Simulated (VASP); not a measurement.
Here is a VASP 6.6.1 calculation.

File INCAR:

```
SYSTEM = Ga2SbP
PREC     = Accurate       ! precision mode
ENCUT    = 500            ! plane-wave cutoff, eV
EDIFF    = 1E-6           ! SCF threshold, eV
ISMEAR   = -1             ! smearing method
SIGMA    = 0.02           ! smearing width, eV
LREAL    = .FALSE.        ! projectors in reciprocal space
LASPH    = .TRUE.         ! aspherical terms in the spheres
NELM     = 120            ! most SCF steps
ALGO     = Normal         ! electronic algorithm
ISIF     = 2              ! what is computed and relaxed
LWAVE    = .FALSE.        ! write WAVECAR
LCHARG   = .TRUE.         ! write CHGCAR
GGA      = PE             ! functional
LELF     = .TRUE.         ! ELF
LVHAR    = .TRUE.       
NBANDS   = 26             ! bands
GGA_COMPAT= .FALSE.
```

KPOINTS

```
Automatic mesh
0
G
  12 12 4
  0 0 0
```

File POSCAR:

```
Ga2SbP
1.0
    4.0855190719      0.0000000000      0.0000000000
   -2.0427595359      3.5381633039      0.0000000000
    0.0000000000      0.0000000000      6.7573349653
P Sb Ga
1 1 2
Direct
    0.6666666667      0.3333333333     -0.0007748172
    0.3333333333      0.6666666667      0.4973796795
    0.6666666667      0.3333333333      0.6488041183
    0.3333333333      0.6666666667      0.1045910194
```

Potentials or basis: VASP PAW PBE potentials, release 64 (P, Sb, Ga_d).

Launch:

```sh
$ cat potpaw_PBE.64/P/POTCAR potpaw_PBE.64/Sb/POTCAR potpaw_PBE.64/Ga_d/POTCAR > POTCAR
$ mpirun -np 1 vasp_std > vasp.out
```

Task: Predict the band gap on the k mesh.

Result: Zero (bands 18 and 19 overlap by 0.17 eV).

Task: Estimate the largest force.

Result: 0.068 eV/Å.

Task: Estimate the pressure.

Result: 2.1 GPa.

Stress tensor (GPa, compression positive):
```
2.08 0.00 0.00
0.00 2.08 0.00
0.00 0.00 2.27
```

Caveat: semilocal functionals underestimate gaps, and a narrow one can read as zero; spin-orbit coupling is left out, which moves the levels of the heavy elements.

Time and hardware: the PBE single point behind this (4 atoms in its input) took 4.1 min of wall time on one MPI rank of Intel Xeon 8259CL. The host was shared, so the time is rough.
